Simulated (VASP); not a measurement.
# LiNbO3 (Cc) in VASP: single point with PBE

Aim: the single point of LiNbO3 with PBE.

Program: VASP 6.6.1. These are calculated values, not measurements. Logs are shortened: lines on timing, memory, paths and dates and some standing lists are left out, and cuts for length are marked.

## Step 1: The cell of the first run

The structure is monoclinic, space group Cc (No. 9). Conventional cell: a = 9.047 Å, b = 5.223 Å, c = 5.499 Å, α = 90.00°, β = 123.26°, γ = 90.00°. Within 2.5 Å of Li (site symmetry 1) lie 3 O at 1.87 to 2.11 Å. Within 2.4 Å of Nb (site symmetry 1) lie 6 O at 1.84 to 2.16 Å. O (site symmetry 1) has 2 Nb at 1.87 to 2.03 Å and 3 Li at 2.11 to 2.83 Å and 6 O at 2.53 to 2.87 Å within 2.9 Å. Within 2.4 Å of O (site symmetry 1) lie 2 Nb at 1.84 to 2.16 Å and 1 Li at 1.99 Å. Within 2.7 Å of O (site symmetry 1) lie 1 Li at 1.87 Å and 2 Nb at 1.97 to 2.13 Å and 2 O at 2.58 to 2.64 Å.

## Step 2: Single point, PBE (atoms displaced along a vibrational mode)

File INCAR:

```
SYSTEM = LiNbO3
  PREC = Accurate
  ENCUT = 520
  EDIFF = 1E-6
  ISMEAR = 0
  SIGMA = 0.05
  LREAL = .FALSE.
  LASPH = .TRUE.
  NELM = 100
  ALGO = Normal
  ISIF = 2
  LWAVE = .FALSE.
  LCHARG = .TRUE.
  GGA = PE
  LELF = .TRUE.
  LVHAR = .TRUE.
  NBANDS = 45
```

File KPOINTS:

```
Automatic mesh
0
G
  6 6 6
  0 0 0
```

File POSCAR:

```
LiNbO3
1.0
    2.6115578418      1.5077836230      4.5982666595
   -2.6115578418      1.5077836230      4.5982666595
    0.0000000000     -3.0155672459      4.5982666595
Li Nb O
2 2 6
Direct
    0.2494630905      0.2502684548      0.2502684548
    0.7494630905      0.7502684548      0.7502684548
   -0.0019560439      0.0044007284     -0.0024446845
    0.4980439561      0.4975553155      0.5044007284
    0.1424512651      0.3358980495      0.7562798131
    0.7374403737      0.1520263037      0.3912750673
    0.3817000287      0.7562798131      0.0966492859
    0.8817000287      0.5966492859      0.2562798131
    0.2374403737      0.8912750673      0.6520263037
    0.6424512651      0.2562798131      0.8358980495
```

Potentials or basis: VASP PAW PBE potentials, release 64 (Li_sv, Nb_sv, O).

Started as:

```
> cat potpaw_PBE.64/Li_sv/POTCAR potpaw_PBE.64/Nb_sv/POTCAR potpaw_PBE.64/O/POTCAR > POTCAR
> mpirun -np 1 vasp_std > vasp.out
```

OUTCAR:

```text
SYSTEM = LiNbO3
   PREC = Accurate
   ENCUT = 520
   EDIFF = 1E-6
   ISMEAR = 0
   LREAL = .FALSE.
   LASPH = .TRUE.
   NELM = 100
   ISIF = 2
   GGA = PE

 ion  position               nearest neighbor table
   1  0.249  0.250  0.250-   8 1.87   9 1.99  10 2.11
   2  0.749  0.750  0.750-   7 1.87   6 1.99   5 2.11
   3  0.998  0.004  0.998-   9 1.84   5 1.87   7 1.97  10 2.03   8 2.13   6 2.16
   4  0.498  0.498  0.504-   6 1.84  10 1.87   8 1.97   5 2.03   7 2.13   9 2.16
   5  0.142  0.336  0.756-   3 1.87   4 2.03   2 2.11
   6  0.737  0.152  0.391-   4 1.84   2 1.99   3 2.16
   7  0.382  0.756  0.097-   2 1.87   3 1.97   4 2.13
   8  0.882  0.597  0.256-   1 1.87   4 1.97   3 2.13
   9  0.237  0.891  0.652-   3 1.84   1 1.99   4 2.16
  10  0.642  0.256  0.836-   4 1.87   3 2.03   1 2.11

  LATTYP: Found a trigonal (rhomboedric) cell.
 ALAT       =     5.4988818942
 COS(alpha) =     0.5488920195

  Lattice vectors:

 A1 = (   2.6115578418,   1.5077836230,   4.5982666595)
 A2 = (  -2.6115578418,   1.5077836230,   4.5982666595)
 A3 = (   0.0000000000,  -3.0155672459,   4.5982666595)

Analysis of symmetry for initial positions (statically):
=====================================================================
 Subroutine PRICEL returns:
 Original cell was already a primitive cell.

 Routine SETGRP: Setting up the symmetry group for a
 trigonal (rhombohedral) supercell.

 Subroutine GETGRP returns: Found  2 space group operations
 (whereof  1 operations were pure point group operations)
 out of a pool of 12 trial point group operations.

The static configuration has the point symmetry C_1 .
 The point group associated with its full space group is C_1h.

Analysis of symmetry for dynamics (positions and initial velocities):
=====================================================================
 Subroutine PRICEL returns:
 Original cell was already a primitive cell.

 Routine SETGRP: Setting up the symmetry group for a
 trigonal (rhombohedral) supercell.

 Subroutine GETGRP returns: Found  2 space group operations
 (whereof  1 operations were pure point group operations)
 out of a pool of 12 trial point group operations.

The dynamic configuration has the point symmetry C_1 .
 The point group associated with its full space group is C_1h.

 Subroutine INISYM returns: Found  2 space group operations
 (whereof  1 operations are pure point group operations),
 and found     1 'primitive' translations

----------------------------------------------------------------------------------------

                                     Primitive cell

  volume of cell :     108.6386

  direct lattice vectors                    reciprocal lattice vectors
     2.611557842  1.507783623  4.598266660     0.191456606  0.110537523  0.072491084
    -2.611557842  1.507783623  4.598266660    -0.191456606  0.110537523  0.072491084
     0.000000000 -3.015567246  4.598266660     0.000000000 -0.221075046  0.072491084

  length of vectors
     5.498881894  5.498881894  5.498881894     0.232656685  0.232656685  0.232656685

  position of ions in fractional coordinates (direct lattice)
     0.249463091  0.250268455  0.250268455
     0.749463091  0.750268455  0.750268455
     0.998043956  0.004400728  0.997555316
     0.498043956  0.497555316  0.504400728
     0.142451265  0.335898050  0.756279813
     0.737440374  0.152026304  0.391275067
     0.381700029  0.756279813  0.096649286
     0.881700029  0.596649286  0.256279813
     0.237440374  0.891275067  0.652026304
     0.642451265  0.256279813  0.835898050

  ion indices of the primitive-cell ions
   primitive index   ion index
                 1           1
                 2           2
                 3           3
                 4           4
                 5           5
                 6           6
                 7           7
                 8           8
                 9           9
                10          10

----------------------------------------------------------------------------------------

 KPOINTS: Automatic mesh

Automatic generation of k-mesh.
 Grid dimensions read from file:
 generate k-points for:    6    6    6

 Generating k-lattice:

  Cartesian coordinates                     Fractional coordinates (reciprocal lattice)
     0.031909434  0.018422920  0.012081847     0.166666667 -0.000000000 -0.000000000
    -0.031909434  0.018422920  0.012081847    -0.000000000  0.166666667 -0.000000000
     0.000000000 -0.036845841  0.012081847     0.000000000  0.000000000  0.166666667

  Length of vectors
     0.038776114  0.038776114  0.038776114

  Shift w.r.t. Gamma in fractional coordinates (k-lattice)
     0.000000000  0.000000000  0.000000000

 Subroutine IBZKPT returns following result:
 ===========================================

 Found     68 irreducible k-points:

 Following reciprocal coordinates:
            Coordinates               Weight
  0.000000  0.000000  0.000000      1.000000
  0.166667 -0.000000  0.000000      2.000000
 -0.000000  0.166667  0.000000      4.000000
  0.333333 -0.000000 -0.000000      2.000000
 -0.000000  0.333333 -0.000000      4.000000
  0.500000 -0.000000 -0.000000      1.000000
[... 16 lines left out ...]
  0.500000  0.333333 -0.000000      4.000000
  0.000000  0.500000  0.333333      4.000000
 [... further k-points ...]
   k-points           NKPTS =     68   k-points in BZ     NKDIM =     68   number of bands    NBANDS=     45
   number of dos      NEDOS =    301   number of ions     NIONS =     10
   total plane-waves  NPLWV =  74088
   dimension x,y,z NGX =    42 NGY =   42 NGZ =   42
   dimension x,y,z NGXF=    84 NGYF=   84 NGZF=   84
   ions per type =               2   2   6
   NGX,Y,Z   is equivalent  to a cutoff of  12.70, 12.70, 12.70 a.u.
   NGXF,Y,Z  is equivalent  to a cutoff of  25.40, 25.40, 25.40 a.u.
 SYSTEM =  LiNbO3
   PREC   = accura    normal or accurate (medium, high low for compatibility)
   ISTART =      0    job   : 0-new  1-cont  2-samecut
   ICHARG =      2    charge: 1-file 2-atom 10-const
   ISPIN  =      1    spin polarized calculation?
   LNONCOLLINEAR =      F non collinear calculations
   LSORBIT =      F    spin-orbit coupling
   LASPH  =      T    aspherical Exc in radial PAW
   ENCUT  =  520.0 eV  38.22 Ry    6.18 a.u.  10.22 10.22 10.22*2*pi/ulx,y,z
   NELM   =    100;   NELMIN=  2; NELMDL= -5     # of ELM steps
   EDIFF  = 0.1E-05   stopping-criterion for ELM
   LREAL  =      F    real-space projection
   EDIFFG = 0.1E-04   stopping-criterion for IOM
   NSW    =      0    number of steps for IOM
   IBRION =     -1    ionic relax: 0-MD 1-quasi-New 2-CG
   NFREE  =      0    steps in history (QN), initial steepest desc. (CG)
   ISIF   =      2    stress and relaxation
   ISYM   =      2    0-nonsym 1-usesym 2-fastsym
   POTIM  = 0.5000    time-step for ionic-motion
   TEBEG  =    0.0;   TEEND  =   0.0 temperature during run
   PSTRESS=    0.0 pullay stress
   NELECT =      68.0000    total number of electrons
   NUPDOWN=      -1.0000    fix difference up-down
   EMIN   =  10.00;   EMAX   =-10.00  energy-range for DOS
   EFERMI =   0.00;   METHOD = LEGACY
   ISMEAR =     0;   SIGMA  =   0.05  broadening in eV -4-tet -1-fermi 0-gaus
   EFERMI_NEDOS =   21; number of points for ismear=-14 and -15
   IALGO  =     38    algorithm
   IMIX   =      4    mixing-type and parameters
     AMIX     =   0.40;   BMIX     =  1.00
     AMIX_MAG =   1.60;   BMIX_MAG =  1.00
  volume/ion in A,a.u.               =      10.86        73.31
  Fermi-wavevector in a.u.,A,eV,Ry     =   1.400393  2.646358 26.682374  1.961099
  Thomas-Fermi vector in A             =   2.523357
   LORBIT       =      0    0 simple, 1 ext, 2 COOP (PROOUT), +10 PAW based schemes
   GGA     = PE    functional components
   LHFCALC =     F    Hartree Fock is set to
   AEXX    =    0.0000 exact exchange contribution
   IVDW    =     0    specifies the selected vdW correction
   LEPSILON=     F    determine dielectric tensor
   LRPA    =     F    only Hartree local field effects (RPA)
 non-spin polarized calculation
 Gauss-broadening in eV      SIGMA  =   0.05
  energy-cutoff  :      520.00
  volume of cell :      108.64
 maximum number of plane-waves:      2952
 NGX is ok and might be reduce to    42
   NGX = 21   NGY = 21   NGZ = 21

 number of electron      67.9999984 magnetization

 Free energy of the ion-electron system (eV)
  ---------------------------------------------------
  ext. energy  EPLUGINS =         0.00000000
  ---------------------------------------------------
  free energy    TOTEN  =       -78.57718389 eV

  energy without entropy =      -78.57718389  energy(sigma->0) =      -78.57718389

 E-fermi :   4.0190     XC(G=0): -10.6623

 val. band max:        3.6959501816   @ k =  -0.1667   0.1667   0.0000
 cond. band min:       6.2660424709   @ k =  -0.0000   0.5000   0.5000
 fundamental gap:      2.5700922893
 Fermi energy:         4.0190022472

 k-point     1 :       0.0000    0.0000    0.0000
  band No.  band energies     occupation
      1     -50.8427      2.00000
      2     -50.8285      2.00000
      3     -39.3983      2.00000
      4     -39.3966      2.00000
      5     -27.1874      2.00000
      6     -27.1089      2.00000
[... 37 lines left out ...]
     44      14.1832      0.00000
     45      14.3091      0.00000

 k-point     2 :       0.1667   -0.0000    0.0000
  band No.  band energies     occupation
      1     -50.8418      2.00000
      2     -50.8294      2.00000
      3     -39.3982      2.00000
      4     -39.3967      2.00000
      5     -27.1779      2.00000
      6     -27.1034      2.00000
[... 37 lines left out ...]
     44      13.9361      0.00000
     45      14.1500      0.00000

 k-point     3 :      -0.0000    0.1667    0.0000
  band No.  band energies     occupation
      1     -50.8418      2.00000
      2     -50.8294      2.00000
      3     -39.3982      2.00000
      4     -39.3967      2.00000
      5     -27.1778      2.00000
      6     -27.1035      2.00000
[... 997 lines left out ...]
     44      13.3616      0.00000
     45      13.6156      0.00000

 k-point    24 :       0.0000    0.5000    0.3333
  band No.  band energies     occupation
      1     -50.8377      2.00000
      2     -50.8335      2.00000
      3     -39.3978      2.00000
      4     -39.3972      2.00000
      5     -27.1961      2.00000
      6     -27.0951      2.00000
[... 37 lines left out ...]
     44      13.2861      0.00000
     45      13.6531      0.00000

 [... further k-points ...]
[... 5 lines left out ...]
  --------------------------------------------------------------------------------------
  -------------------------------------------------------------------------------------
  Total        3.3643795      3.6615201      4.6038714     -0.2573313     -0.9224585     -1.5977450
  in kB       49.6171129     53.9992748     67.8968597     -3.7950635    -13.6042106    -23.5631843
  external PRESSURE =      57.1710825 kB  Pullay stress =       0.0000000 kB

 VOLUME and BASIS-vectors are now :
 -----------------------------------------------------------------------------
  energy-cutoff  :      520.00
  volume of cell :      108.64
      direct lattice vectors                 reciprocal lattice vectors
     2.611557842  1.507783623  4.598266660     0.191456606  0.110537523  0.072491084
    -2.611557842  1.507783623  4.598266660    -0.191456606  0.110537523  0.072491084
     0.000000000 -3.015567246  4.598266660     0.000000000 -0.221075046  0.072491084

 POSITION                                       TOTAL-FORCE (eV/Angst)
 -----------------------------------------------------------------------------------
     -0.00210     -0.00121      3.44870         0.075109      0.018416      0.008955
     -0.00210     -0.00121     10.34610         0.053504      0.055838      0.008955
      2.59496     -1.49673      9.19653         1.025064     -1.468306      0.074579
      0.00128     -0.01991      6.89740        -0.759059      1.621885      0.074579
     -0.50520     -1.55937      5.67715        -1.910308      1.047717      1.410580
      1.52884      0.16121      5.88919         1.852912      0.550646     -2.387682
     -0.97824      1.42437      5.67715        -0.114908     -1.755588      0.893567
      0.74443      1.45620      7.97629        -1.577838      0.778280      0.893567
     -1.70753     -0.26437      8.18833         1.403329      1.329346     -2.387682
      1.00851     -1.16561      7.97629        -0.047805     -2.178234      1.410580
 -----------------------------------------------------------------------------------
    total drift:                                0.000088      0.000051      0.000668

  FREE ENERGIE OF THE ION-ELECTRON SYSTEM (eV)
  ---------------------------------------------------
  free  energy   TOTEN  =       -78.5771838927 eV

  energy  without entropy=      -78.5771838927  energy(sigma->0) =      -78.57718389
```

Wall time 4.2 min (1 thread of Intel Xeon 6975P-C (Granite Rapids), shared host); peak memory 0.42 GiB.

What came out:

| Property | Result |
| --- | --- |
| Free energy | -78.5772 eV |
| Largest force | 3.072 eV/Å |
| Band gap on the k mesh | 2.57 eV (least direct gap 2.72 eV) |

Forces on the atoms (eV/Å):
```
Li   0.075  0.018  0.009
Li   0.054  0.056  0.009
Nb   1.025 -1.468  0.075
Nb  -0.759  1.622  0.075
O   -1.910  1.048  1.411
O    1.853  0.551 -2.388
O   -0.115 -1.756  0.894
O   -1.578  0.778  0.894
O    1.403  1.329 -2.388
O   -0.048 -2.178  1.411
```

Caveat: the cell differs from its parent crystal (atoms displaced along a vibrational mode); the cutoff is under 1.25 times the usual one of these potentials, so pressure, stress and relaxed cells hold a basis-set (Pulay) error; forces of over 1 eV/Å act on the atoms, so gaps and moduli don't describe the material at rest. A k mesh can miss the band edges.
